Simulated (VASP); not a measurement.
# Cs (P6_3/mmc) in VASP: single point with PBEsol

Aim: the single point of Cs with PBEsol.

Everything below comes from runs of VASP 6.6.1. Logs are shortened: lines on timing, memory, paths and dates and some standing lists are left out, and cuts for length are marked.

**1. The cell of the first run**

The structure is hexagonal, space group P6_3/mmc (No. 194). Conventional cell: a = 5.566 Å, b = 5.566 Å, c = 9.258 Å, α = 90.00°, β = 90.00°, γ = 120.00°.

This isn't the form of Cs at room conditions, which is bcc.

**2. Single point, PBEsol**

INCAR reads:

```
SYSTEM = Cs
ALGO = Normal ; EDIFF = 1E-6
ENCUT = 500 ; GGA = PS
GGA_COMPAT = .FALSE. ; ISIF = 2
ISMEAR = -1 ; LASPH = .TRUE.
LCHARG = .FALSE. ; LREAL = .FALSE.
LWAVE = .FALSE. ; NBANDS = 16
NELM = 120 ; PREC = Accurate
SIGMA = 0.15
```

KPOINTS reads:

```
k-points
0
G
  5 5 3
  0 0 0
```

POSCAR reads:

```
Cs
1.0
    5.5663060500      0.0000000000      0.0000000000
   -2.7831530300      4.8205624500      0.0000000000
    0.0000000000      0.0000000000      9.2584789600
Cs
2
Direct
    0.3333333333      0.6666666667      0.2500000000
    0.6666666667      0.3333333333      0.7500000000
```

Potentials or basis: VASP PAW PBE potentials, release 64 (Cs_sv).

Command:

```console
$ cat potpaw_PBE.64/Cs_sv/POTCAR > POTCAR
$ mpirun -np 1 vasp_std > vasp.out
```

OUTCAR:

```text
SYSTEM = Cs
   EDIFF = 1E-6
   ENCUT = 500
   GGA = PS
   ISIF = 2
   ISMEAR = -1
   LASPH = .TRUE.
   LREAL = .FALSE.
   NELM = 120
   PREC = Accurate

 ion  position               nearest neighbor table
   1  0.333  0.667  0.250-
   2  0.667  0.333  0.750-

  LATTYP: Found a hexagonal cell.
 ALAT       =     5.5663060500
 C/A-ratio  =     1.6633075646

  Lattice vectors:

 A1 = (   5.5663060500,   0.0000000000,   0.0000000000)
 A2 = (  -2.7831530300,   4.8205624500,   0.0000000000)
 A3 = (   0.0000000000,   0.0000000000,   9.2584789600)

Analysis of symmetry for initial positions (statically):
=====================================================================
 Subroutine PRICEL returns:
 Original cell was already a primitive cell.

 Routine SETGRP: Setting up the symmetry group for a
 hexagonal supercell.

 Subroutine GETGRP returns: Found 24 space group operations
 (whereof 12 operations were pure point group operations)
 out of a pool of 24 trial point group operations.

The static configuration has the point symmetry D_3d.
 The point group associated with its full space group is D_6h.

Analysis of symmetry for dynamics (positions and initial velocities):
=====================================================================
 Subroutine PRICEL returns:
 Original cell was already a primitive cell.

 Routine SETGRP: Setting up the symmetry group for a
 hexagonal supercell.

 Subroutine GETGRP returns: Found 24 space group operations
 (whereof 12 operations were pure point group operations)
 out of a pool of 24 trial point group operations.

The dynamic configuration has the point symmetry D_3d.
 The point group associated with its full space group is D_6h.

 Subroutine INISYM returns: Found 24 space group operations
 (whereof 12 operations are pure point group operations),
 and found     1 'primitive' translations

----------------------------------------------------------------------------------------

                                     Primitive cell

  volume of cell :     248.4302

  direct lattice vectors                    reciprocal lattice vectors
     5.566306050  0.000000000  0.000000000     0.179652357  0.103722337  0.000000000
    -2.783153030  4.820562450  0.000000000     0.000000000  0.207444673  0.000000000
     0.000000000  0.000000000  9.258478960     0.000000000  0.000000000  0.108009102

  length of vectors
     5.566306050  5.566306057  9.258478960     0.207444673  0.207444673  0.108009102

  position of ions in fractional coordinates (direct lattice)
     0.333333333  0.666666667  0.250000000
     0.666666667  0.333333333  0.750000000

  ion indices of the primitive-cell ions
   primitive index   ion index
                 1           1
                 2           2

----------------------------------------------------------------------------------------

 KPOINTS: k-points

Automatic generation of k-mesh.
 Grid dimensions read from file:
 generate k-points for:    5    5    3

 Generating k-lattice:

  Cartesian coordinates                     Fractional coordinates (reciprocal lattice)
     0.035930471  0.020744467  0.000000000     0.200000000  0.000000000  0.000000000
     0.000000000  0.041488935  0.000000000     0.000000000  0.200000000  0.000000000
     0.000000000  0.000000000  0.036003034     0.000000000  0.000000000  0.333333333

  Length of vectors
     0.041488935  0.041488935  0.036003034

  Shift w.r.t. Gamma in fractional coordinates (k-lattice)
     0.000000000  0.000000000  0.000000000

 Subroutine IBZKPT returns following result:
 ===========================================

 Found     10 irreducible k-points:

 Following reciprocal coordinates:
            Coordinates               Weight
  0.000000  0.000000  0.000000      1.000000
  0.200000  0.000000  0.000000      6.000000
  0.400000  0.000000  0.000000      6.000000
  0.200000  0.200000  0.000000      6.000000
  0.400000  0.200000  0.000000      6.000000
  0.000000  0.000000  0.333333      2.000000
  0.200000  0.000000  0.333333     12.000000
  0.400000  0.000000  0.333333     12.000000
  0.200000  0.200000  0.333333     12.000000
  0.400000  0.200000  0.333333     12.000000
   k-points           NKPTS =     10   k-points in BZ     NKDIM =     10   number of bands    NBANDS=     16
   number of dos      NEDOS =    301   number of ions     NIONS =      2
   total plane-waves  NPLWV = 123480
   dimension x,y,z NGX =    42 NGY =   42 NGZ =   70
   dimension x,y,z NGXF=    84 NGYF=   84 NGZF=  140
   ions per type =               2
   NGX,Y,Z   is equivalent  to a cutoff of  12.54, 12.54, 12.57 a.u.
   NGXF,Y,Z  is equivalent  to a cutoff of  25.09, 25.09, 25.14 a.u.
 SYSTEM =  Cs
   PREC   = accura    normal or accurate (medium, high low for compatibility)
   ISTART =      0    job   : 0-new  1-cont  2-samecut
   ICHARG =      2    charge: 1-file 2-atom 10-const
   ISPIN  =      1    spin polarized calculation?
   LNONCOLLINEAR =      F non collinear calculations
   LSORBIT =      F    spin-orbit coupling
   LASPH  =      T    aspherical Exc in radial PAW
   ENCUT  =  500.0 eV  36.75 Ry    6.06 a.u.  10.15 10.15 16.88*2*pi/ulx,y,z
   NELM   =    120;   NELMIN=  2; NELMDL= -5     # of ELM steps
   EDIFF  = 0.1E-05   stopping-criterion for ELM
   LREAL  =      F    real-space projection
   EDIFFG = 0.1E-04   stopping-criterion for IOM
   NSW    =      0    number of steps for IOM
   IBRION =     -1    ionic relax: 0-MD 1-quasi-New 2-CG
   NFREE  =      0    steps in history (QN), initial steepest desc. (CG)
   ISIF   =      2    stress and relaxation
   ISYM   =      2    0-nonsym 1-usesym 2-fastsym
   POTIM  = 0.5000    time-step for ionic-motion
   TEBEG  =    0.0;   TEEND  =   0.0 temperature during run
   PSTRESS=    0.0 pullay stress
   NELECT =      18.0000    total number of electrons
   NUPDOWN=      -1.0000    fix difference up-down
   EMIN   =  10.00;   EMAX   =-10.00  energy-range for DOS
   EFERMI =   0.00;   METHOD = LEGACY
   ISMEAR =    -1;   SIGMA  =   0.15  broadening in eV -4-tet -1-fermi 0-gaus
   EFERMI_NEDOS =   21; number of points for ismear=-14 and -15
   IALGO  =     38    algorithm
   IMIX   =      4    mixing-type and parameters
     AMIX     =   0.40;   BMIX     =  1.00
     AMIX_MAG =   1.60;   BMIX_MAG =  1.00
  volume/ion in A,a.u.               =     124.22       838.24
  Fermi-wavevector in a.u.,A,eV,Ry     =   0.682492  1.289723  6.337529  0.465795
  Thomas-Fermi vector in A             =   1.761581
   LORBIT       =      0    0 simple, 1 ext, 2 COOP (PROOUT), +10 PAW based schemes
   GGA     = PS    functional components
   LHFCALC =     F    Hartree Fock is set to
   AEXX    =    0.0000 exact exchange contribution
   IVDW    =     0    specifies the selected vdW correction
   LEPSILON=     F    determine dielectric tensor
   LRPA    =     F    only Hartree local field effects (RPA)
 non-spin polarized calculation
  energy-cutoff  :      500.00
  volume of cell :      248.43
 maximum number of plane-waves:      6332
 NGX is ok and might be reduce to    42

 number of electron      18.0000000 magnetization

 Free energy of the ion-electron system (eV)
  ---------------------------------------------------
  ext. energy  EPLUGINS =         0.00000000
  ---------------------------------------------------
  free energy    TOTEN  =        -1.96210972 eV

  energy without entropy =       -1.80305972  energy(sigma->0) =       -1.88258472

 E-fermi :   0.1761     XC(G=0):  -5.2786

 val. band max:        0.1480718149   @ k =   0.0000   0.0000   0.0000
 cond. band min:       0.3242135061   @ k =   0.2000   0.2000   0.3333
 fundamental gap:      0.1761416912
 Fermi energy:         0.1760990880

 k-point     1 :       0.0000    0.0000    0.0000
  band No.  band energies     occupation
      1     -23.6944      2.00000
      2     -23.6906      2.00000
      3     -10.5258      2.00000
      4     -10.4377      2.00000
      5     -10.4377      2.00000
      6     -10.4266      2.00000
[... 8 lines left out ...]
     15       2.8521      0.00000
     16       2.8521      0.00000

 k-point     2 :       0.2000    0.0000    0.0000
  band No.  band energies     occupation
      1     -23.6930      2.00000
      2     -23.6899      2.00000
      3     -10.5135      2.00000
      4     -10.4670      2.00000
      5     -10.4545      2.00000
      6     -10.4465      2.00000
[... 8 lines left out ...]
     15       2.8814      0.00000
     16       2.8992      0.00000

 k-point     3 :       0.4000    0.0000    0.0000
  band No.  band energies     occupation
      1     -23.6906      2.00000
      2     -23.6890      2.00000
      3     -10.5147      2.00000
      4     -10.5004      2.00000
      5     -10.4875      2.00000
      6     -10.4601      2.00000
[... 8 lines left out ...]
     15       2.5627      0.00000
     16       3.4263      0.00000

 k-point     4 :       0.2000    0.2000    0.0000
  band No.  band energies     occupation
      1     -23.6911      2.00000
      2     -23.6891      2.00000
      3     -10.4937      2.00000
      4     -10.4931      2.00000
      5     -10.4921      2.00000
      6     -10.4602      2.00000
[... 8 lines left out ...]
     15       2.3349      0.00000
     16       3.2184      0.00000

 k-point     5 :       0.4000    0.2000    0.0000
  band No.  band energies     occupation
      1     -23.6897      2.00000
      2     -23.6889      2.00000
      3     -10.5133      2.00000
      4     -10.4989      2.00000
      5     -10.4786      2.00000
      6     -10.4739      2.00000
[... 8 lines left out ...]
     15       2.1729      0.00000
     16       2.9339      0.00000

 k-point     6 :       0.0000    0.0000    0.3333
  band No.  band energies     occupation
      1     -23.6935      2.00000
      2     -23.6916      2.00000
      3     -10.5015      2.00000
      4     -10.4520      2.00000
      5     -10.4345      2.00000
      6     -10.4345      2.00000
[... 8 lines left out ...]
     15       2.6829      0.00000
     16       2.6829      0.00000

 k-point     7 :       0.2000    0.0000    0.3333
  band No.  band energies     occupation
      1     -23.6923      2.00000
      2     -23.6907      2.00000
      3     -10.4986      2.00000
      4     -10.4693      2.00000
      5     -10.4580      2.00000
      6     -10.4424      2.00000
[... 8 lines left out ...]
     15       2.7659      0.00000
     16       2.8856      0.00000

 k-point     8 :       0.4000    0.0000    0.3333
  band No.  band energies     occupation
      1     -23.6902      2.00000
      2     -23.6894      2.00000
      3     -10.5213      2.00000
      4     -10.5124      2.00000
      5     -10.4661      2.00000
      6     -10.4549      2.00000
[... 8 lines left out ...]
     15       2.7530      0.00000
     16       3.3160      0.00000

 k-point     9 :       0.2000    0.2000    0.3333
  band No.  band energies     occupation
      1     -23.6906      2.00000
      2     -23.6896      2.00000
      3     -10.5064      2.00000
      4     -10.4993      2.00000
      5     -10.4668      2.00000
      6     -10.4627      2.00000
[... 8 lines left out ...]
     15       2.3791      0.00000
     16       3.0459      0.00000

 k-point    10 :       0.4000    0.2000    0.3333
  band No.  band energies     occupation
      1     -23.6895      2.00000
      2     -23.6891      2.00000
      3     -10.5177      2.00000
      4     -10.5110      2.00000
      5     -10.4807      2.00000
      6     -10.4690      2.00000
[... 8 lines left out ...]
     15       2.4797      0.00000
     16       3.0866      0.00000

------------------------ aborting loop because EDIFF is reached ----------------------------------------

  FORCE on cell =-STRESS in cart. coord.  units (eV):
  Direction    XX          YY          ZZ          XY          YZ          ZX
  --------------------------------------------------------------------------------------
  -------------------------------------------------------------------------------------
  Total       -0.3234806     -0.3234806     -0.3819018      0.0000000      0.0000000      0.0000000
  in kB       -2.0861928     -2.0861928     -2.4629625      0.0000000      0.0000000      0.0000000
  external PRESSURE =      -2.2117827 kB  Pullay stress =       0.0000000 kB

 VOLUME and BASIS-vectors are now :
 -----------------------------------------------------------------------------
  energy-cutoff  :      500.00
  volume of cell :      248.43
      direct lattice vectors                 reciprocal lattice vectors
     5.566306050  0.000000000  0.000000000     0.179652357  0.103722337  0.000000000
    -2.783153030  4.820562450  0.000000000     0.000000000  0.207444673  0.000000000
     0.000000000  0.000000000  9.258478960     0.000000000  0.000000000  0.108009102

 POSITION                                       TOTAL-FORCE (eV/Angst)
 -----------------------------------------------------------------------------------
     -0.00000      3.21371      2.31462         0.000000      0.000000      0.000000
      2.78315      1.60685      6.94386        -0.000000     -0.000000      0.000000
 -----------------------------------------------------------------------------------
    total drift:                                0.000000     -0.000000      0.000000

  FREE ENERGIE OF THE ION-ELECTRON SYSTEM (eV)
  ---------------------------------------------------
  free  energy   TOTEN  =        -1.9621097211 eV

  energy  without entropy=       -1.8030597237  energy(sigma->0) =       -1.88258472
```

Run time: 29 s. Hardware: 1 thread of Intel Xeon 8481C, shared host; peak memory 0.33 GiB.

What came out:

- Free energy: -1.9621 eV
- Pressure: -0.2 GPa
- Band gap on the k mesh: zero (bands 9 and 10 overlap by 1.04 eV)

Caveat: the PAW data sets were made with another functional, which shifts forces and pressure a little; spin-orbit coupling is left out, which moves the levels of the heavy elements.

The gap in the log of VASP goes by the Fermi energy; the results here count the filled bands.